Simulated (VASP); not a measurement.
A run of VASP 6.6.1 is set up as follows.

INCAR

```
SYSTEM = Lu
PREC = Accurate ; ENCUT = 520
EDIFF = 1E-6 ; ISMEAR = -1
SIGMA = 0.03 ; LREAL = .False.
LASPH = .True. ; NELM = 80
ALGO = Normal ; ISIF = 2
LWAVE = .False. ; LCHARG = .False.
GGA = PE ; NBANDS = 32
```

Contents of KPOINTS:

```
Automatic mesh
0
Gamma
  11 11 11
  0 0 0
```

Contents of POSCAR:

```
Lu
1.0
    0.0000000000      3.7238095149      3.7238095149
    3.7238095149      0.0000000000      3.7238095149
    3.7238095149      3.7238095149      0.0000000000
Lu
2
Direct
    0.0000000000      0.0000000000      0.0000000000
    0.2500000000      0.2500000000      0.2500000000
```

Potentials or basis: VASP PAW PBE potentials, release 64 (Lu).

Command:

```bash
$ cat potpaw_PBE.64/Lu/POTCAR > POTCAR
$ mpirun -np 1 vasp_std > vasp.out
```

Question: Predict the band gap on the k mesh.

Answer: Zero (bands 25 and 26 overlap by 1.01 eV).

Question: Predict the pressure.

Answer: -0.2 GPa.

Caveat: spin-orbit coupling is left out, which moves the levels of the heavy elements.

Run time: the PBE single point behind this (2 atoms in its input) took 89 s on one MPI rank of AMD EPYC 9R45 (Zen 5). The host was shared with other jobs, which can slow a run.
